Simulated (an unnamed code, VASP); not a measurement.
## Two plane-wave programs on BeS4

Contents of INCAR:

```
SYSTEM = BeS4
PREC = Accurate ; ENCUT = 600
EDIFF = 1E-6 ; ISMEAR = 0
SIGMA = 0.1 ; LREAL = .FALSE.
LASPH = .TRUE. ; NELM = 80
ALGO = Normal ; ISIF = 3
LWAVE = .FALSE. ; LCHARG = .FALSE.
GGA = PE ; IBRION = 2
NSW = 90 ; EDIFFG = -0.04
```

KPOINTS

```
regular mesh
0
G
  4 4 4
  0 0 0
```

The input POSCAR:

```
BeS4
1.0
    4.8304685100      0.0000000000      0.0000000000
    0.0000000000      4.8304685100      0.0000000000
    0.0000000000      0.0000000000      6.7367318700
Be S
1 4
Direct
    0.5000000000      0.5000000000      0.2119313300
    0.1960558900      0.1960558900      0.8278028300
    0.8039441100      0.8039441100      0.8278028300
    0.8039441100      0.1960558900      0.8278028300
    0.1960558900      0.8039441100      0.8278028300
```

Input for the unnamed code:

```yaml
crystal:
  lattice:
    - [4.83046851, 0.0, 0.0]
    - [0.0, 4.83046851, 0.0]
    - [0.0, 0.0, 6.73673187]
  atoms:
    - { symbol: Be, position: [0.5, 0.5, 0.21193133] }
    - { symbol: S, position: [0.19605589, 0.19605589, 0.82780283] }
    - { symbol: S, position: [0.80394411, 0.80394411, 0.82780283] }
    - { symbol: S, position: [0.80394411, 0.19605589, 0.82780283] }
    - { symbol: S, position: [0.19605589, 0.80394411, 0.82780283] }
basis:
  ecutwfc: 420
kpoints:
  mp_grid: { grid: [4, 4, 4] }
hamiltonian:
  xc: pbe
scf:
  occupations: { method: gaussian, width: 0.1 }
  lower_state_search: "off"
output:
  forces: true
  stress: true
  eigenvalues: true
relax:
  adjacent_minimum: "off"
  f_tol: 0.04
  max_steps: 70
  cell: { stress_tol: 0.4 }
```

Alike in both runs: task relaxation of cell and atoms; functional PBE; k mesh 4 × 4 × 4; occupations gaussian, width 0.1 eV; no spin polarisation.

|  | VASP | unnamed code |
| --- | --- | --- |
| version | VASP 6.6.1 | unnamed code |
| potentials or method | VASP PAW PBE potentials, release 64 (Be, S), cutoff 600 eV | scalar-relativistic, plane waves, PAW |
| valence electrons in the cell | 26 | 26 |

|  | VASP | unnamed code | unnamed code less VASP |
| --- | --- | --- | --- |
| gap on the k mesh at the Fermi level, each at its own relaxed structure (eV) | none | none | - |
| relaxed volume (Å³/atom) | 17.13 | 17.13 | +0.003 |
| relaxed cell length with the largest relative difference (Å) | 3.361 | 3.367 | +0.0064 |

A gap of «none» marks a metal or a gap that the smearing closes.

Noted on VASP's run: the volume moved by over 15 %.

How long it took:

|  | unnamed code | VASP |
| --- | --- | --- |
| wall time | 123 s | not given |
| run on | 1 thread | 1 core |
| processor | Intel Xeon Platinum 8488C (Sapphire Rapids) | Intel Xeon 8259CL |
| launch command | `dft run input.yaml --threads 1 --pin off --max-ram 2560MiB --backend cpu --events-out ev --progress --plain --runs-dir out` | `mpirun -np 1 vasp_std > vasp.out` |

Each time is that of a single run on a host shared with other jobs, which can slow it. The unnamed code's time covers its whole relaxation, of 27 steps. The unnamed code was a development build.
